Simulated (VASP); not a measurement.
# Si (I4_1/amd) in VASP: further runs

The runs below take Si through single point, with LDA.

Everything below comes from runs of VASP 6.6.1. Logs are shortened: lines on timing, memory, paths and dates and some standing lists are left out, and cuts for length are marked.

## Step 1: The cell of the first run

It takes space group I4_1/amd (No. 141, tetragonal). The conventional cell has a = 5.003 Å, b = 5.003 Å, c = 2.676 Å, α = 90.00°, β = 90.00°, γ = 90.00°. Si (site symmetry -4m2) has 10 Si at 2.59 to 3.21 Å within 3.4 Å.

## Step 2: Single point, LDA (strain +0.050 along x and y, +0.025 along z)

Contents of INCAR:

```
SYSTEM = Si
PREC = Accurate
ENCUT = 520
EDIFF = 1E-7
ISMEAR = 0
SIGMA = 0.15
LREAL = .FALSE.
LASPH = .TRUE.
NELM = 100
ALGO = Normal
ISIF = 2
LWAVE = .FALSE.
LCHARG = .TRUE.
LELF = .TRUE.
LVHAR = .TRUE.
NBANDS = 11
```

Contents of KPOINTS:

```
Automatic mesh
0
G
  26 26 26
  0 0 0
```

Contents of POSCAR:

```
Si
1.0
   -2.5015362239      2.5015362239      1.3379317167
    2.5015362239     -2.5015362239      1.3379317167
    2.5015362239      2.5015362239     -1.3379317167
Si
2
Direct
    0.2500000000      0.7500000000      0.5000000000
    0.5000000000      0.5000000000      0.0000000000
```

Potentials or basis: VASP PAW LDA potentials, release 64 (Si).

Command:

```bash
cat potpaw_LDA.64/Si/POTCAR > POTCAR
mpirun -np 1 vasp_std > vasp.out
```

OUTCAR:

```text
SYSTEM = Si
   PREC = Accurate
   ENCUT = 520
   EDIFF = 1E-7
   ISMEAR = 0
   LREAL = .FALSE.
   LASPH = .TRUE.
   NELM = 100
   ISIF = 2

 ion  position               nearest neighbor table
   1  0.250  0.750  0.500-   2 2.59   2 2.59   2 2.59   2 2.59
   2  0.500  0.500  0.000-   1 2.59   1 2.59   1 2.59   1 2.59

  LATTYP: Found a body centered tetragonal cell.
 ALAT       =     5.0030724478
 C/A-ratio  =     0.5348440306

  Lattice vectors:

 A1 = (  -2.5015362239,   2.5015362239,   1.3379317167)
 A2 = (   2.5015362239,  -2.5015362239,   1.3379317167)
 A3 = (   2.5015362239,   2.5015362239,  -1.3379317167)

Analysis of symmetry for initial positions (statically):
=====================================================================
 Subroutine PRICEL returns:
 Original cell was already a primitive cell.

 Routine SETGRP: Setting up the symmetry group for a
 body centered tetragonal supercell.

 Subroutine GETGRP returns: Found 16 space group operations
 (whereof  8 operations were pure point group operations)
 out of a pool of 16 trial point group operations.

The static configuration has the point symmetry D_2d.
 The point group associated with its full space group is D_4h.

Analysis of symmetry for dynamics (positions and initial velocities):
=====================================================================
 Subroutine PRICEL returns:
 Original cell was already a primitive cell.

 Routine SETGRP: Setting up the symmetry group for a
 body centered tetragonal supercell.

 Subroutine GETGRP returns: Found 16 space group operations
 (whereof  8 operations were pure point group operations)
 out of a pool of 16 trial point group operations.

The dynamic configuration has the point symmetry D_2d.
 The point group associated with its full space group is D_4h.

 Subroutine INISYM returns: Found 16 space group operations
 (whereof  8 operations are pure point group operations),
 and found     1 'primitive' translations

----------------------------------------------------------------------------------------

                                     Primitive cell

  volume of cell :      33.4894

  direct lattice vectors                    reciprocal lattice vectors
    -2.501536224  2.501536224  1.337931717     0.000000000  0.199877178  0.373711150
     2.501536224 -2.501536224  1.337931717     0.199877178  0.000000000  0.373711150
     2.501536224  2.501536224 -1.337931717     0.199877178  0.199877178  0.000000000

  length of vectors
     3.782251742  3.782251742  3.782251742     0.423805273  0.423805273  0.282669015

  position of ions in fractional coordinates (direct lattice)
     0.250000000  0.750000000  0.500000000
     0.500000000  0.500000000  0.000000000

  ion indices of the primitive-cell ions
   primitive index   ion index
                 1           1
                 2           2

----------------------------------------------------------------------------------------

 KPOINTS: Automatic mesh

Automatic generation of k-mesh.
 Grid dimensions read from file:
 generate k-points for:   26   26   26

 Generating k-lattice:

  Cartesian coordinates                     Fractional coordinates (reciprocal lattice)
     0.000000000  0.007687584  0.014373506     0.038461538  0.000000000  0.000000000
     0.007687584  0.000000000  0.014373506     0.000000000  0.038461538  0.000000000
     0.007687584  0.007687584  0.000000000     0.000000000  0.000000000  0.038461538

  Length of vectors
     0.016300203  0.016300203  0.010871885

  Shift w.r.t. Gamma in fractional coordinates (k-lattice)
     0.000000000  0.000000000  0.000000000

 Subroutine IBZKPT returns following result:
 ===========================================

 Found   1330 irreducible k-points:

 Following reciprocal coordinates:
            Coordinates               Weight
  0.000000  0.000000  0.000000      1.000000
  0.038462  0.000000  0.000000      8.000000
  0.076923  0.000000  0.000000      8.000000
  0.115385 -0.000000  0.000000      8.000000
  0.153846 -0.000000  0.000000      8.000000
  0.192308 -0.000000  0.000000      8.000000
[... 16 lines left out ...]
  0.346154  0.038462  0.000000     16.000000
  0.384615  0.038462  0.000000     16.000000
 [... further k-points ...]
   k-points           NKPTS =   1330   k-points in BZ     NKDIM =   1330   number of bands    NBANDS=     11
   number of dos      NEDOS =    301   number of ions     NIONS =      2
   total plane-waves  NPLWV =  21952
   dimension x,y,z NGX =    28 NGY =   28 NGZ =   28
   dimension x,y,z NGXF=    56 NGYF=   56 NGZF=   56
   ions per type =               2
   NGX,Y,Z   is equivalent  to a cutoff of  12.31, 12.31, 12.31 a.u.
   NGXF,Y,Z  is equivalent  to a cutoff of  24.61, 24.61, 24.61 a.u.
 SYSTEM =  Si
   PREC   = accura    normal or accurate (medium, high low for compatibility)
   ISTART =      0    job   : 0-new  1-cont  2-samecut
   ICHARG =      2    charge: 1-file 2-atom 10-const
   ISPIN  =      1    spin polarized calculation?
   LNONCOLLINEAR =      F non collinear calculations
   LSORBIT =      F    spin-orbit coupling
   LASPH  =      T    aspherical Exc in radial PAW
   ENCUT  =  520.0 eV  38.22 Ry    6.18 a.u.   7.03  7.03  7.03*2*pi/ulx,y,z
   NELM   =    100;   NELMIN=  2; NELMDL= -5     # of ELM steps
   EDIFF  = 0.1E-06   stopping-criterion for ELM
   LREAL  =      F    real-space projection
   EDIFFG = 0.1E-05   stopping-criterion for IOM
   NSW    =      0    number of steps for IOM
   IBRION =     -1    ionic relax: 0-MD 1-quasi-New 2-CG
   NFREE  =      0    steps in history (QN), initial steepest desc. (CG)
   ISIF   =      2    stress and relaxation
   ISYM   =      2    0-nonsym 1-usesym 2-fastsym
   POTIM  = 0.5000    time-step for ionic-motion
   TEBEG  =    0.0;   TEEND  =   0.0 temperature during run
   PSTRESS=    0.0 pullay stress
   NELECT =       8.0000    total number of electrons
   NUPDOWN=      -1.0000    fix difference up-down
   EMIN   =  10.00;   EMAX   =-10.00  energy-range for DOS
   EFERMI =   0.00;   METHOD = LEGACY
   ISMEAR =     0;   SIGMA  =   0.15  broadening in eV -4-tet -1-fermi 0-gaus
   EFERMI_NEDOS =   21; number of points for ismear=-14 and -15
   IALGO  =     38    algorithm
   IMIX   =      4    mixing-type and parameters
     AMIX     =   0.40;   BMIX     =  1.00
     AMIX_MAG =   1.60;   BMIX_MAG =  1.00
  volume/ion in A,a.u.               =      16.74       113.00
  Fermi-wavevector in a.u.,A,eV,Ry     =   1.015786  1.919558 14.038786  1.031822
  Thomas-Fermi vector in A             =   2.149092
   LORBIT       =      0    0 simple, 1 ext, 2 COOP (PROOUT), +10 PAW based schemes
   GGA     = CA    functional components
   LHFCALC =     F    Hartree Fock is set to
   AEXX    =    0.0000 exact exchange contribution
   IVDW    =     0    specifies the selected vdW correction
   LEPSILON=     F    determine dielectric tensor
   LRPA    =     F    only Hartree local field effects (RPA)
 non-spin polarized calculation
 Gauss-broadening in eV      SIGMA  =   0.15
  energy-cutoff  :      520.00
  volume of cell :       33.49
 maximum number of plane-waves:       925
   NGX = 15   NGY = 15   NGZ = 15

 number of electron       8.0000000 magnetization

 Free energy of the ion-electron system (eV)
  ---------------------------------------------------
  ext. energy  EPLUGINS =         0.00000000
  ---------------------------------------------------
  free energy    TOTEN  =       -11.35470295 eV

  energy without entropy =      -11.34584860  energy(sigma->0) =      -11.35027577

 E-fermi :   7.9361     XC(G=0): -10.6192

 val. band max:        7.9337212601   @ k =   0.4615   0.1538   0.0385
 cond. band min:       7.9361977290   @ k =  -0.3846  -0.4231   0.3462
 fundamental gap:      0.0024764689
 Fermi energy:         7.9361225992

 k-point     1 :       0.0000    0.0000    0.0000
  band No.  band energies     occupation
      1      -4.9535      2.00000
      2       5.1150      2.00000
      3       5.5331      2.00000
      4       5.5331      2.00000
      5       9.8368      0.00000
      6      15.3595      0.00000
      7      15.7154      0.00000
      8      15.7154      0.00000
      9      16.8449      0.00000
     10      17.7685      0.00000
     11      17.8997      0.00000

 k-point     2 :       0.0385    0.0000    0.0000
  band No.  band energies     occupation
      1      -4.9155      2.00000
      2       4.8953      2.00000
      3       5.5234      2.00000
      4       5.8202      2.00000
      5       9.9172      0.00000
      6      14.9413      0.00000
      7      15.7085      0.00000
      8      15.8740      0.00000
      9      16.1862      0.00000
     10      17.6443      0.00000
     11      18.3938      0.00000

 k-point     3 :       0.0769    0.0000    0.0000
  band No.  band energies     occupation
      1      -4.8015      2.00000
      2       4.6091      2.00000
      3       5.4995      2.00000
      4       6.3070      2.00000
      5      10.1524      0.00000
      6      14.2569      0.00000
      7      15.0784      0.00000
      8      15.6692      0.00000
      9      15.7436      0.00000
     10      17.3719      0.00000
     11      19.1948      0.00000
[... 267 lines left out ...]
 k-point    23 :       0.3462    0.0385    0.0000
  band No.  band energies     occupation
      1      -1.3578      2.00000
      2       4.3881      2.00000
      3       5.3785      2.00000
      4       6.4052      2.00000
      5       7.7002      1.97389
      6      10.4483      0.00000
      7      11.6649      0.00000
      8      12.7777      0.00000
      9      14.3702      0.00000
     10      15.9421      0.00000
     11      19.4003      0.00000

 k-point    24 :       0.3846    0.0385    0.0000
  band No.  band energies     occupation
      1      -0.6121      2.00000
      2       3.5984      2.00000
      3       5.3865      2.00000
      4       6.4916      2.00000
      5       7.1057      2.00000
      6       9.9382      0.00000
      7      11.8039      0.00000
      8      13.0373      0.00000
      9      14.5992      0.00000
     10      17.0123      0.00000
     11      19.8895      0.00000

 [... further k-points ...]

------------------------ aborting loop because EDIFF is reached ----------------------------------------

  FORCE on cell =-STRESS in cart. coord.  units (eV):
  Direction    XX          YY          ZZ          XY          YZ          ZX
  --------------------------------------------------------------------------------------
  -------------------------------------------------------------------------------------
  Total       -2.4387713     -2.4387713     -1.9485971      0.0000000      0.0000000      0.0000000
  in kB     -116.6740083   -116.6740083    -93.2234359      0.0000000      0.0000000      0.0000000
  external PRESSURE =    -108.8571508 kB  Pullay stress =       0.0000000 kB

 VOLUME and BASIS-vectors are now :
 -----------------------------------------------------------------------------
  energy-cutoff  :      520.00
  volume of cell :       33.49
      direct lattice vectors                 reciprocal lattice vectors
    -2.501536224  2.501536224  1.337931717     0.000000000  0.199877178  0.373711150
     2.501536224 -2.501536224  1.337931717     0.199877178  0.000000000  0.373711150
     2.501536224  2.501536224 -1.337931717     0.199877178  0.199877178  0.000000000

 POSITION                                       TOTAL-FORCE (eV/Angst)
 -----------------------------------------------------------------------------------
      2.50154      0.00000      0.66897        -0.000000      0.000000     -0.000000
      0.00000      0.00000      1.33793         0.000000     -0.000000      0.000000
 -----------------------------------------------------------------------------------
    total drift:                                0.000000      0.000000      0.000000

  FREE ENERGIE OF THE ION-ELECTRON SYSTEM (eV)
  ---------------------------------------------------
  free  energy   TOTEN  =       -11.3547029487 eV

  energy  without entropy=      -11.3458485952  energy(sigma->0) =      -11.35027577
```

Run time: 4.9 min. Hardware: 1 thread of Intel Xeon Platinum 8259CL at 2.50GHz (Skylake/Cascade Lake), shared host; peak memory 0.45 GiB.

Results:

```yaml
Free_energy: -11.3547 eV
Pressure: -10.9 GPa
Band_gap_on_the_k_mesh: zero (bands 4 and 5 overlap by 5.51 eV)
```

Levels at points of the mesh, in eV from the Fermi level:
| k point | band 1 | band 2 | band 3 | band 4 | band 5 | band 6 | band 7 | band 8 |
| --- | --- | --- | --- | --- | --- | --- | --- | --- |
| (0.00, 0.00, 0.00) | -12.89 | -2.82 | -2.40 | -2.40 | 1.90 | 7.42 | 7.78 | 7.78 |
| (0.50, 0.00, 0.00) | -7.05 | -6.11 | -2.04 | -1.73 | -1.35 | 1.52 | 3.97 | 5.13 |
| (0.50, 0.50, 0.00) | -10.08 | -10.08 | 0.21 | 0.21 | 2.01 | 2.01 | 8.21 | 8.21 |
| (0.50, 0.50, 0.50) | -8.15 | -8.15 | -6.15 | -6.15 | 6.16 | 6.16 | 11.10 | 11.10 |

Caveat: the cell differs from its parent crystal (strain +0.050 along x and y, +0.025 along z); the cell stands under tension.

## Step 3: Single point, LDA (strain +0.050 along x and y, +0.050 along z)

Contents of INCAR:

```
SYSTEM = Si
PREC     = Accurate       ! precision mode
ENCUT    = 520            ! plane-wave cutoff, eV
EDIFF    = 1E-6           ! SCF threshold, eV
ISMEAR   = 0              ! smearing method
SIGMA    = 0.15           ! smearing width, eV
LREAL    = .False.        ! projectors in reciprocal space
LASPH    = .True.         ! aspherical terms in the spheres
NELM     = 80             ! most SCF steps
ALGO     = Normal         ! electronic algorithm
ISIF     = 2              ! what is computed and relaxed
LWAVE    = .False.        ! write WAVECAR
LCHARG   = .False.        ! write CHGCAR
NBANDS   = 11             ! bands
```

Contents of KPOINTS:

```
regular mesh
0
Gamma
  26 26 26
  0 0 0
```

Contents of POSCAR:

```
Si
1.0
   -2.5015362239      2.5015362239      1.3705641976
    2.5015362239     -2.5015362239      1.3705641976
    2.5015362239      2.5015362239     -1.3705641976
Si
2
Direct
    0.2500000000      0.7500000000      0.5000000000
    0.5000000000      0.5000000000      0.0000000000
```

Potentials or basis: VASP PAW LDA potentials, release 64 (Si).

Command:

```bash
cat potpaw_LDA.64/Si/POTCAR > POTCAR
mpirun -np 1 vasp_std > vasp.out
```

Run time: 4.4 min. Hardware: 1 thread of Intel Xeon Platinum 8259CL at 2.50GHz (Skylake/Cascade Lake), shared host; peak memory 0.46 GiB.

The run converged. Its results:

| Quantity | Value |
| --- | --- |
| Free energy | -11.3020 eV |
| Pressure | -12.3 GPa |
| Band gap on the k mesh | zero (bands 4 and 5 overlap by 5.57 eV) |

Stress tensor (GPa, compression positive):
```
-12.78   0.00   0.00
  0.00 -12.78   0.00
  0.00   0.00 -11.26
```

Levels at points of the mesh, in eV from the Fermi level:
```
           k point  band 1  band 2  band 3  band 4  band 5  band 6  band 7  band 8
(0.00, 0.00, 0.00)  -12.69   -2.58   -2.24   -2.24    2.06    7.16    7.80    7.80
(0.50, 0.00, 0.00)   -7.19   -6.07   -1.92   -1.78   -1.44    1.54    3.90    5.08
(0.50, 0.50, 0.00)   -9.89   -9.89    0.36    0.36    2.21    2.21    7.55    7.55
(0.50, 0.50, 0.50)   -7.95   -7.95   -5.98   -5.98    5.56    5.56   11.10   11.10
```

Caveat: the cell differs from its parent crystal (strain +0.050 along x and y, +0.050 along z); the cell stands under tension.
